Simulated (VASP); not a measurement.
# Hf3N2 in VASP: further runs, part 2 of 2

VASP 6.6.1.

## Step 4: Single point, PBEsol

This run uses another cell than the first one, of 13.61 Å³/atom, 0.991 times its volume.

Input file INCAR:

```
PREC = Accurate
ENCUT = 520
EDIFF = 1E-6
ISMEAR = 0
SIGMA = 0.1
LREAL = F
LASPH = T
NELM = 100
ALGO = Normal
ISIF = 2
LWAVE = F
LCHARG = T
GGA = PS
LELF = T
LVHAR = T
NBANDS = 28
```

Input file KPOINTS:

```
regular mesh
0
Gamma
  12 12 12
```

Input file POSCAR:

```
Hf3N2
1.0
    1.5966746473      0.9218405375      7.7081885330
   -1.5966746473      0.9218405375      7.7081885330
    0.0000000000     -1.8436810749      7.7081885330
Hf N
3 2
Direct
    0.7789751362      0.7789751362      0.7789751362
    0.2210248638      0.2210248638      0.2210248638
    0.0000000000      0.0000000000      0.0000000000
    0.6111305274      0.6111305274      0.6111305274
    0.3888694726      0.3888694726      0.3888694726
```

Potentials or basis: VASP PAW PBE potentials, release 64 (Hf_pv, N).

Command:

```console
$ cat potpaw_PBE.64/Hf_pv/POTCAR potpaw_PBE.64/N/POTCAR > POTCAR
$ mpirun -np 1 vasp_std > vasp.out
```

OUTCAR:

```text
PREC = Accurate
   ENCUT = 520
   EDIFF = 1E-6
   ISMEAR = 0
   LREAL = F
   LASPH = T
   NELM = 100
   ISIF = 2
   GGA = PS

 ion  position               nearest neighbor table
   1  0.779  0.779  0.779-   5 2.26   5 2.26   5 2.26   2 3.12   2 3.12   2 3.12   3 3.18   3 3.18
                             3 3.18
   2  0.221  0.221  0.221-   4 2.26   4 2.26   4 2.26   1 3.12   1 3.12   1 3.12   3 3.18   3 3.18
                             3 3.18
   3  0.000  0.000  0.000-   4 2.25   4 2.25   5 2.25   5 2.25   4 2.25   5 2.25   2 3.18   1 3.18
                             2 3.18   1 3.18   2 3.18   1 3.18
   4  0.611  0.611  0.611-   3 2.25   3 2.25   3 2.25   2 2.26   2 2.26   2 2.26
   5  0.389  0.389  0.389-   3 2.25   3 2.25   3 2.25   1 2.26   1 2.26   1 2.26

  LATTYP: Found a trigonal (rhomboedric) cell.
 ALAT       =     7.9256123023
 COS(alpha) =     0.9188296897

  Lattice vectors:

 A1 = (   1.5966746473,   0.9218405375,   7.7081885330)
 A2 = (  -1.5966746473,   0.9218405375,   7.7081885330)
 A3 = (   0.0000000000,  -1.8436810749,   7.7081885330)

Analysis of symmetry for initial positions (statically):
=====================================================================
 Subroutine PRICEL returns:
 Original cell was already a primitive cell.

 Routine SETGRP: Setting up the symmetry group for a
 trigonal (rhombohedral) supercell.

 Subroutine GETGRP returns: Found 12 space group operations
 (whereof 12 operations were pure point group operations)
 out of a pool of 12 trial point group operations.

The static configuration has the point symmetry D_3d.

Analysis of symmetry for dynamics (positions and initial velocities):
=====================================================================
 Subroutine PRICEL returns:
 Original cell was already a primitive cell.

 Routine SETGRP: Setting up the symmetry group for a
 trigonal (rhombohedral) supercell.

 Subroutine GETGRP returns: Found 12 space group operations
 (whereof 12 operations were pure point group operations)
 out of a pool of 12 trial point group operations.

The dynamic configuration has the point symmetry D_3d.

 Subroutine INISYM returns: Found 12 space group operations
 (whereof 12 operations are pure point group operations),
 and found     1 'primitive' translations

----------------------------------------------------------------------------------------

                                     Primitive cell

  volume of cell :      68.0731

  direct lattice vectors                    reciprocal lattice vectors
     1.596674647  0.921840537  7.708188533     0.313150836  0.180797719  0.043244056
    -1.596674647  0.921840537  7.708188533    -0.313150836  0.180797719  0.043244056
     0.000000000 -1.843681075  7.708188533     0.000000000 -0.361595438  0.043244056

  length of vectors
     7.925612302  7.925612302  7.925612302     0.364172088  0.364172088  0.364172088

  position of ions in fractional coordinates (direct lattice)
     0.778975136  0.778975136  0.778975136
     0.221024864  0.221024864  0.221024864
     0.000000000  0.000000000  0.000000000
     0.611130527  0.611130527  0.611130527
[... 33 lines left out ...]

 Found    189 irreducible k-points:

 Following reciprocal coordinates:
            Coordinates               Weight
  0.000000  0.000000  0.000000      1.000000
  0.083333  0.000000 -0.000000      6.000000
  0.166667  0.000000 -0.000000      6.000000
  0.250000 -0.000000 -0.000000      6.000000
  0.333333  0.000000 -0.000000      6.000000
  0.416667 -0.000000 -0.000000      6.000000
[... 16 lines left out ...]
  0.500000  0.166667 -0.000000     12.000000
 -0.416667  0.166667  0.000000     12.000000
 [... further k-points ...]
   k-points           NKPTS =    189   k-points in BZ     NKDIM =    189   number of bands    NBANDS=     28
   number of dos      NEDOS =    301   number of ions     NIONS =      5
   total plane-waves  NPLWV = 216000
   dimension x,y,z NGX =    60 NGY =   60 NGZ =   60
   dimension x,y,z NGXF=   120 NGYF=  120 NGZF=  120
   ions per type =               3   2
   NGX,Y,Z   is equivalent  to a cutoff of  12.59, 12.59, 12.59 a.u.
   NGXF,Y,Z  is equivalent  to a cutoff of  25.17, 25.17, 25.17 a.u.
 SYSTEM =  unknown system
   PREC   = accura    normal or accurate (medium, high low for compatibility)
   ISTART =      0    job   : 0-new  1-cont  2-samecut
   ICHARG =      2    charge: 1-file 2-atom 10-const
   ISPIN  =      1    spin polarized calculation?
   LNONCOLLINEAR =      F non collinear calculations
   LSORBIT =      F    spin-orbit coupling
   LASPH  =      T    aspherical Exc in radial PAW
   ENCUT  =  520.0 eV  38.22 Ry    6.18 a.u.  14.74 14.74 14.74*2*pi/ulx,y,z
   NELM   =    100;   NELMIN=  2; NELMDL= -5     # of ELM steps
   EDIFF  = 0.1E-05   stopping-criterion for ELM
   LREAL  =      F    real-space projection
   EDIFFG = 0.1E-04   stopping-criterion for IOM
   NSW    =      0    number of steps for IOM
   IBRION =     -1    ionic relax: 0-MD 1-quasi-New 2-CG
   NFREE  =      0    steps in history (QN), initial steepest desc. (CG)
   ISIF   =      2    stress and relaxation
   ISYM   =      2    0-nonsym 1-usesym 2-fastsym
   POTIM  = 0.5000    time-step for ionic-motion
   TEBEG  =    0.0;   TEEND  =   0.0 temperature during run
   PSTRESS=    0.0 pullay stress
   NELECT =      40.0000    total number of electrons
   NUPDOWN=      -1.0000    fix difference up-down
   EMIN   =  10.00;   EMAX   =-10.00  energy-range for DOS
   EFERMI =   0.00;   METHOD = LEGACY
   ISMEAR =     0;   SIGMA  =   0.10  broadening in eV -4-tet -1-fermi 0-gaus
   EFERMI_NEDOS =   21; number of points for ismear=-14 and -15
   IALGO  =     38    algorithm
   IMIX   =      4    mixing-type and parameters
     AMIX     =   0.40;   BMIX     =  1.00
     AMIX_MAG =   1.60;   BMIX_MAG =  1.00
  volume/ion in A,a.u.               =      13.61        91.88
  Fermi-wavevector in a.u.,A,eV,Ry     =   1.371207  2.591205 25.581776  1.880208
  Thomas-Fermi vector in A             =   2.496924
   LORBIT       =      0    0 simple, 1 ext, 2 COOP (PROOUT), +10 PAW based schemes
   GGA     = PS    functional components
   LHFCALC =     F    Hartree Fock is set to
   AEXX    =    0.0000 exact exchange contribution
   IVDW    =     0    specifies the selected vdW correction
   LEPSILON=     F    determine dielectric tensor
   LRPA    =     F    only Hartree local field effects (RPA)
 non-spin polarized calculation
 Gauss-broadening in eV      SIGMA  =   0.10
  energy-cutoff  :      520.00
  volume of cell :       68.07
 maximum number of plane-waves:      1851
   NGX = 29   NGY = 29   NGZ = 29

 number of electron      40.0000000 magnetization

 Free energy of the ion-electron system (eV)
  ---------------------------------------------------
  ext. energy  EPLUGINS =         0.00000000
  ---------------------------------------------------
  free energy    TOTEN  =       -56.82344138 eV

  energy without entropy =      -56.81642509  energy(sigma->0) =      -56.81993323

 E-fermi :   6.6019     XC(G=0): -12.4444

 val. band max:        6.6014394767   @ k =   0.1667   0.1667  -0.0000
 cond. band min:       6.6055349737   @ k =  -0.3333  -0.4167   0.2500
 fundamental gap:      0.0040954970
 Fermi energy:         6.6019080891

 k-point     1 :       0.0000    0.0000    0.0000
  band No.  band energies     occupation
      1     -24.8202      2.00000
      2     -24.2875      2.00000
      3     -24.2875      2.00000
      4     -24.0463      2.00000
      5     -23.4918      2.00000
      6     -23.4280      2.00000
[... 733 lines left out ...]
     27      11.7110      0.00000
     28      12.5363      0.00000

 [... further k-points ...]

------------------------ aborting loop because EDIFF is reached ----------------------------------------

  FORCE on cell =-STRESS in cart. coord.  units (eV):
  Direction    XX          YY          ZZ          XY          YZ          ZX
  --------------------------------------------------------------------------------------
  -------------------------------------------------------------------------------------
  Total       -0.6246906     -0.6246906     -0.5422912     -0.0000000     -0.0000000      0.0000000
  in kB      -14.7027907    -14.7027907    -12.7634282     -0.0000000     -0.0000000      0.0000000
  external PRESSURE =     -14.0563365 kB  Pullay stress =       0.0000000 kB

 VOLUME and BASIS-vectors are now :
 -----------------------------------------------------------------------------
  energy-cutoff  :      520.00
  volume of cell :       68.07
      direct lattice vectors                 reciprocal lattice vectors
     1.596674647  0.921840537  7.708188533     0.313150836  0.180797719  0.043244056
    -1.596674647  0.921840537  7.708188533    -0.313150836  0.180797719  0.043244056
     0.000000000 -1.843681075  7.708188533     0.000000000 -0.361595438  0.043244056

 POSITION                                       TOTAL-FORCE (eV/Angst)
 -----------------------------------------------------------------------------------
      0.00000      0.00000     18.01346        -0.000000     -0.000000     -0.074310
      0.00000      0.00000      5.11110        -0.000000      0.000000      0.074310
      0.00000      0.00000      0.00000         0.000000     -0.000000      0.000000
      0.00000      0.00000     14.13213        -0.000000      0.000000      0.028205
      0.00000      0.00000      8.99244        -0.000000     -0.000000     -0.028205
 -----------------------------------------------------------------------------------
    total drift:                                0.000000      0.000000     -0.000000

  FREE ENERGIE OF THE ION-ELECTRON SYSTEM (eV)
  ---------------------------------------------------
  free  energy   TOTEN  =       -56.8234413788 eV

  energy  without entropy=      -56.8164250891  energy(sigma->0) =      -56.81993323
```

OSZICAR:

```text
N       E                     dE             d eps       ncg     rms          rms(c)
DAV:   1     0.174091938214E+03    0.17409E+03   -0.22105E+04 10600   0.140E+03
DAV:   2    -0.508913646844E+02   -0.22498E+03   -0.21786E+03 12644   0.347E+02
DAV:   3    -0.624877223136E+02   -0.11596E+02   -0.11436E+02 13700   0.619E+01
DAV:   4    -0.626237197532E+02   -0.13600E+00   -0.13569E+00 13848   0.701E+00
DAV:   5    -0.626249604938E+02   -0.12407E-02   -0.12402E-02 13488   0.642E-01    0.940E+01
DAV:   6    -0.571906350428E+02    0.54343E+01   -0.28652E+01 12972   0.244E+01    0.681E+01
DAV:   7    -0.572458971094E+02   -0.55262E-01   -0.74746E+00 12948   0.127E+01    0.981E+00
DAV:   8    -0.568666862556E+02    0.37921E+00   -0.37500E+00 13716   0.713E+00    0.509E+00
DAV:   9    -0.568278940810E+02    0.38792E-01   -0.36565E-01 13496   0.313E+00    0.253E+00
DAV:  10    -0.568240528761E+02    0.38412E-02   -0.41551E-02 12920   0.113E+00    0.152E+00
DAV:  11    -0.568234766310E+02    0.57625E-03   -0.32402E-03 13332   0.318E-01    0.350E-01
DAV:  12    -0.568234515622E+02    0.25069E-04   -0.30384E-04 12868   0.934E-02    0.909E-02
DAV:  13    -0.568234432790E+02    0.82831E-05   -0.31636E-05 13824   0.293E-02    0.519E-02
DAV:  14    -0.568234414658E+02    0.18132E-05   -0.11745E-05 14020   0.173E-02    0.438E-02
DAV:  15    -0.568234413788E+02    0.87006E-07   -0.81722E-07  7532   0.529E-03
   1 F= -.56823441E+02 E0= -.56819933E+02  d E =-.701629E-02
```

stdout:

```text
POSCAR found type information on POSCAR HfN
 POSCAR found :  2 types and       5 ions
 scaLAPACK will be used
 -----------------------------------------------------------------------------
|                                                                             |
|                                                                             |
|     You enforced a specific xc type in the INCAR file but a different       |
|     I HOPE YOU KNOW WHAT YOU ARE DOING!                                     |
|                                                                             |
 -----------------------------------------------------------------------------

 LDA part: xc-table for (Slater+PW92), standard interpolation
 POSCAR, INCAR and KPOINTS ok, starting setup
 FFT: planning ... GRIDC
 FFT: planning ... GRID_SOFT
 FFT: planning ... GRID
 WAVECAR not read
 entering main loop
```

Run time: 27 min. Hardware: 1 thread of Intel Xeon 6975P-C, shared host; peak memory 0.67 GiB.

What came out:

- Free energy: -56.8234 eV
- Pressure: -1.4 GPa
- Largest force: 0.074 eV/Å
- Band gap on the k mesh: zero (band 20 reaches 7.28 eV, above the bottom of band 21 at 6.26 eV)

Forces in eV/Å, atoms in the order of the input:
```
Hf   0.000  0.000 -0.074
Hf   0.000  0.000  0.074
Hf   0.000  0.000  0.000
N    0.000  0.000  0.028
N    0.000  0.000 -0.028
```

Stress tensor (GPa, compression positive):
```
-1.47  0.00  0.00
 0.00 -1.47  0.00
 0.00  0.00 -1.28
```

Levels at points of the mesh, in eV from the Fermi level:
| k point | band 18 | band 19 | band 20 | band 21 | band 22 | band 23 |
| --- | --- | --- | --- | --- | --- | --- |
| (0.00, 0.00, 0.00) | -2.99 | 0.40 | 0.54 | 0.77 | 0.77 | 1.91 |
| (0.50, 0.00, 0.00) | -2.47 | -0.92 | -0.44 | -0.34 | 2.89 | 3.38 |
| (0.50, 0.50, 0.00) | -3.01 | -0.85 | -0.19 | 0.59 | 1.93 | 3.31 |
| (0.50, 0.50, 0.50) | -1.69 | -0.88 | 0.46 | 0.46 | 1.45 | 1.62 |

Caveat: the PAW data sets were made with another functional, which shifts forces and pressure a little; spin-orbit coupling is left out, which moves the levels of the heavy elements.

## Step 5: Single point, PBEsol (strain along c alone, the other axes held: -4.0 %, then relaxed in part)

Input file INCAR:

```
SYSTEM = Hf3N2
PREC = Accurate
ENCUT = 520
EDIFF = 1E-6
ISMEAR = 0
SIGMA = 0.1
LREAL = .False.
LASPH = .True.
NELM = 60
ALGO = Normal
ISIF = 2
LWAVE = .False.
LCHARG = .False.
GGA = PS
NBANDS = 28
```

Input file KPOINTS:

```
regular mesh
0
Gamma
  12 12 12
  0 0 0
```

Input file POSCAR:

```
Hf3N2
1.0
    1.5966746458      0.9896016929      7.4248880492
   -1.5966746458      0.9896016929      7.4248880492
    0.0000000000     -1.7699338301      7.3998610071
Hf N
3 2
Direct
    0.7759462891      0.7759462891      0.7853488230
    0.2240537109      0.2240537109      0.2146511770
    0.0000000000      0.0000000000      0.0000000000
    0.6123698408      0.6123698408      0.6070248941
    0.3876301592      0.3876301592      0.3929751059
```

Command:

```console
$ cat potpaw_PBE.64/Hf_pv/POTCAR potpaw_PBE.64/N/POTCAR > POTCAR
$ mpirun -np 1 vasp_std > vasp.out
```

It took 34 min on 1 thread of Intel Xeon 6975P-C (Granite Rapids), shared host; peak memory 1 GiB.

It converged, with:

```
Free energy            : -56.6959 eV
Pressure               : 8.7 GPa
Largest force          : 0.075 eV/Å
Band gap on the k mesh : zero (band 20 reaches 7.53 eV, above the bottom of band 21 at 6.58 eV)
```

Forces in eV/Å, atoms in the order of the input:
```
Hf   0.000 -0.002 -0.075
Hf   0.000  0.002  0.075
Hf   0.000  0.000  0.000
N    0.000 -0.004  0.035
N    0.000  0.004 -0.035
```

Stress tensor (GPa, compression positive):
```
 5.61  0.00  0.00
 0.00  4.63 -2.64
 0.00 -2.64 15.90
```

Levels at points of the mesh, in eV from the Fermi level:
```tsv
k point	band 17	band 18	band 19	band 20	band 21	band 22	band 23	band 24
(0.00, 0.00, 0.00)	-3.86	-2.76	0.55	0.61	0.65	0.78	1.86	1.90
(0.50, 0.00, 0.00)	-4.09	-2.52	-0.80	-0.42	-0.34	2.85	3.87	4.36
(0.50, 0.50, 0.00)	-4.28	-3.15	-0.93	0.00	0.93	2.33	3.26	4.05
(0.00, 0.00, 0.50)	-4.12	-2.49	-0.92	-0.38	-0.19	2.81	3.97	4.46
(0.50, 0.00, 0.50)	-4.23	-3.16	-0.83	-0.18	0.82	2.26	3.30	4.05
(0.50, 0.50, 0.50)	-3.97	-1.50	-0.53	0.26	0.30	1.47	1.87	2.96
```

Caveat: the cell differs from its parent crystal (strain along c alone, the other axes held: -4.0 %, then relaxed in part); the PAW data sets were made with another functional, which shifts forces and pressure a little; spin-orbit coupling is left out, which moves the levels of the heavy elements.

## Step 6: Overview

```csv
cell,k mesh,gap on the mesh (eV),pressure (GPa),largest force (eV/Å)
"a = 7.972 Å, angles 23.1°, 5 atoms",6 × 6 × 6,none,-3.7,0.34
"a = 7.926 Å, angles 23.2°, 5 atoms",12 × 12 × 12,none,-1.4,0.07
"a = 7.659, b = 7.659, c = 7.609 Å, angles 24.1°, 5 atoms",12 × 12 × 12,none,8.7,0.07
```

Alike in all rows: task single point; level PBEsol; potentials or basis VASP PAW PBE potentials, release 64 (Hf_pv, N); no spin polarisation; cutoff (eV) 520; smearing gaussian 0.1 eV.

Caveats: some runs use coarse meshes; the PAW data sets were made with another functional, which shifts forces and pressure a little; spin-orbit coupling is left out, which moves the levels of the heavy elements.

Absolute energies hang on the potentials; compare differences alone.
